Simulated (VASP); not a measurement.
# Co (P-3m1) in VASP: single point with LDA

Aim: the single point of Co with LDA.

Program: VASP 6.6.1. These are calculated values, not measurements. Logs are shortened: lines on timing, memory, paths and dates and some standing lists are left out, and cuts for length are marked.

## Step 1: The cell of the first run

The structure is trigonal, space group P-3m1 (No. 164). Conventional cell: a = 2.487 Å, b = 2.487 Å, c = 4.063 Å, α = 90.00°, β = 90.00°, γ = 120.00°. Within 3.2 Å of Co (site symmetry 3m) lie 12 Co at 2.42 to 2.55 Å.

## Step 2: Single point, LDA, collinear spin, ferromagnetic start

File INCAR:

```
SYSTEM = Co
PREC = Accurate
ENCUT = 690
EDIFF = 1E-6
ISMEAR = -1
SIGMA = 0.08
LREAL = .False.
LASPH = .True.
NELM = 200
ALGO = Normal
ISIF = 2
LWAVE = .False.
LCHARG = .True.
ISPIN = 2
MAGMOM = 2 2
LORBIT = 11
LMAXMIX = 4
GGA = CA
LELF = .True.
LVHAR = .True.
NBANDS = 28
GGA_COMPAT = .False.
```

File KPOINTS:

```
regular mesh
0
Gamma
  18 18 7
  0 0 0
```

File POSCAR:

```
Co
1.0
    2.4873648738      0.0000000000      0.0000000000
   -1.2436824369      2.1541211692      0.0000000000
    0.0000000000      0.0000000000      4.0632895034
Co
2
Direct
    0.6666666667      0.3333333333      0.2598610000
    0.3333333333      0.6666666667      0.7401390000
```

Potentials or basis: VASP PAW LDA potentials, release 64 (Co_sv).

Run with:

```console
cat potpaw_LDA.64/Co_sv/POTCAR > POTCAR
mpirun -np 1 vasp_std > vasp.out
```

OUTCAR:

```text
SYSTEM = Co
   PREC = Accurate
   ENCUT = 690
   EDIFF = 1E-6
   ISMEAR = -1
   LREAL = .False.
   LASPH = .True.
   NELM = 200
   ISIF = 2
   ISPIN = 2
   LORBIT = 11
   GGA = CA

 ion  position               nearest neighbor table
   1  0.667  0.333  0.260-   2 2.42   2 2.42   2 2.42
   2  0.333  0.667  0.740-   1 2.42   1 2.42   1 2.42

  LATTYP: Found a hexagonal cell.
 ALAT       =     2.4873648738
 C/A-ratio  =     1.6335719565

  Lattice vectors:

 A1 = (   2.4873648738,   0.0000000000,   0.0000000000)
 A2 = (  -1.2436824369,   2.1541211692,   0.0000000000)
 A3 = (   0.0000000000,   0.0000000000,   4.0632895034)

Analysis of symmetry for initial positions (statically):
=====================================================================
 Subroutine PRICEL returns:
 Original cell was already a primitive cell.

 Routine SETGRP: Setting up the symmetry group for a
 hexagonal supercell.

 Subroutine GETGRP returns: Found 12 space group operations
 (whereof 12 operations were pure point group operations)
 out of a pool of 24 trial point group operations.

The static configuration has the point symmetry D_3d.

Analysis of symmetry for dynamics (positions and initial velocities):
=====================================================================
 Subroutine PRICEL returns:
 Original cell was already a primitive cell.

 Routine SETGRP: Setting up the symmetry group for a
 hexagonal supercell.

 Subroutine GETGRP returns: Found 12 space group operations
 (whereof 12 operations were pure point group operations)
 out of a pool of 24 trial point group operations.

The dynamic configuration has the point symmetry D_3d.

Analysis of structural, dynamic, and magnetic symmetry:
=====================================================================
 Subroutine PRICEL returns:
 Original cell was already a primitive cell.

 Routine SETGRP: Setting up the symmetry group for a
 hexagonal supercell.

 Subroutine GETGRP returns: Found 12 space group operations
 (whereof 12 operations were pure point group operations)
 out of a pool of 24 trial point group operations.

The overall configuration has the point symmetry D_3d.

 Subroutine INISYM returns: Found 12 space group operations
 (whereof 12 operations are pure point group operations),
 and found     1 'primitive' translations

----------------------------------------------------------------------------------------

[... 113 lines left out ...]
  volume/ion in A,a.u.               =      10.89        73.46
  Fermi-wavevector in a.u.,A,eV,Ry     =   1.899351  3.589254 49.083508  3.607536
  Thomas-Fermi vector in A             =   2.938709
   LORBIT       =     11    0 simple, 1 ext, 2 COOP (PROOUT), +10 PAW based schemes
   GGA     = CA    functional components
   LHFCALC =     F    Hartree Fock is set to
   AEXX    =    0.0000 exact exchange contribution
   IVDW    =     0    specifies the selected vdW correction
   LEPSILON=     F    determine dielectric tensor
   LRPA    =     F    only Hartree local field effects (RPA)
 spin polarized calculation
  energy-cutoff  :      690.00
  volume of cell :       21.77
 maximum number of plane-waves:       917
 NGX is ok and might be reduce to    24

 number of electron      34.0000002 magnetization       3.1198294

 Free energy of the ion-electron system (eV)
  ---------------------------------------------------
  ext. energy  EPLUGINS =         0.00000000
  ---------------------------------------------------
  free energy    TOTEN  =       -16.24514686 eV

  energy without entropy =      -16.20598761  energy(sigma->0) =      -16.22556724

 E-fermi :  11.4866     XC(G=0): -14.2912

 val. band max:       11.4843979501   @ k =  -0.1667   0.4444   0.4286
 cond. band min:      11.4907124942   @ k =   0.2222  -0.0000   0.1429
 fundamental gap:      0.0063145441
 Fermi energy:        11.4866346860

 spin component 1

 k-point     1 :       0.0000    0.0000    0.0000
  band No.  band energies     occupation
      1     -83.3764      1.00000
      2     -83.3164      1.00000
      3     -47.3377      1.00000
      4     -47.0462      1.00000
      5     -47.0462      1.00000
      6     -47.0014      1.00000
[... 733 lines left out ...]
     27      33.7772      0.00000
     28      36.3097      0.00000

 [... further k-points ...]

 spin component 2

 k-point     1 :       0.0000    0.0000    0.0000
  band No.  band energies     occupation
      1     -81.5492      1.00000
      2     -81.4852      1.00000
      3     -45.5798      1.00000
      4     -45.2750      1.00000
      5     -45.2750      1.00000
      6     -45.2222      1.00000
[... 733 lines left out ...]
     27      34.1656      0.00000
     28      36.7572      0.00000

 [... further k-points ...]

------------------------ aborting loop because EDIFF is reached ----------------------------------------

  FORCE on cell =-STRESS in cart. coord.  units (eV):
  Direction    XX          YY          ZZ          XY          YZ          ZX
  --------------------------------------------------------------------------------------
  -------------------------------------------------------------------------------------
  Total       -2.4913241     -2.4913241     -2.7727700      0.0000000      0.0000000      0.0000000
  in kB     -183.3383915   -183.3383915   -204.0502059      0.0000000      0.0000000      0.0000000
  external PRESSURE =    -190.2423296 kB  Pullay stress =       0.0000000 kB

 VOLUME and BASIS-vectors are now :
 -----------------------------------------------------------------------------
  energy-cutoff  :      690.00
  volume of cell :       21.77
      direct lattice vectors                 reciprocal lattice vectors
     2.487364874  0.000000000  0.000000000     0.402031889  0.232113220  0.000000000
    -1.243682437  2.154121169  0.000000000     0.000000000  0.464226439  0.000000000
     0.000000000  0.000000000  4.063289503     0.000000000  0.000000000  0.246106018

 POSITION                                       TOTAL-FORCE (eV/Angst)
 -----------------------------------------------------------------------------------
      1.24368      0.71804      1.05589         0.000000      0.000000     -0.425266
     -0.00000      1.43608      3.00740        -0.000000      0.000000      0.425266
 -----------------------------------------------------------------------------------
    total drift:                                0.000000     -0.000000      0.000000

  FREE ENERGIE OF THE ION-ELECTRON SYSTEM (eV)
  ---------------------------------------------------
  free  energy   TOTEN  =       -16.2451468593 eV

  energy  without entropy=      -16.2059876114  energy(sigma->0) =      -16.22556724

 total charge

# of ion       s       p       d       tot
------------------------------------------
    1        2.248   6.117   6.707  15.071
    2        2.248   6.117   6.707  15.071
--------------------------------------------------
tot          4.495  12.233  13.414  30.142

 magnetization (x)

# of ion       s       p       d       tot
------------------------------------------
    1       -0.005  -0.011   1.611   1.595
    2       -0.005  -0.011   1.611   1.595
--------------------------------------------------
tot         -0.009  -0.021   3.221   3.190
```

stdout:

```text
POSCAR found type information on POSCAR Co
 POSCAR found :  1 types and       2 ions
 scaLAPACK will be used
 LDA part: xc-table for (Slater(with rela. corr.)+CA(PZ))
 , standard interpolation
 POSCAR, INCAR and KPOINTS ok, starting setup
 FFT: planning ... GRIDC
 FFT: planning ... GRID_SOFT
 FFT: planning ... GRID
 WAVECAR not read
 entering main loop
```

It took 2.1 min on 1 thread of Intel Xeon 6975P-C (Granite Rapids), shared host; peak memory 0.35 GiB.

What came out:

```yaml
Free_energy: -16.2451 eV
Pressure: -19.0 GPa
Largest_force: 0.425 eV/Å
Net_moment: 3.12 μB per cell
Site_moments: Co +1.59 μB
Valence_electrons_inside_the_program's_atomic_spheres: Co 15.07
```

Forces on the atoms (eV/Å):
```
Co   0.000  0.000 -0.425
Co   0.000  0.000  0.425
```

Levels at points of the mesh, in eV from the Fermi level:
Spin up:
```csv
k point,band 16,band 17,band 18,band 19,band 20,band 21,band 22,band 23
"(0.00, 0.00, 0.00)",-1.72,-1.72,-0.64,-0.64,-0.22,6.19,21.95,24.44
"(0.50, 0.00, 0.00)",-0.49,-0.45,-0.32,1.40,3.39,9.40,10.35,12.58
```
Spin down:
```
           k point  band 13  band 14  band 15  band 16  band 17  band 18
(0.00, 0.00, 0.00)    -1.02    -0.70    -0.70    -0.16    -0.16    -0.05
(0.50, 0.00, 0.00)    -1.14    -1.08    -0.68     1.15     1.24     1.33
```

Caveat: the cell stands under tension.
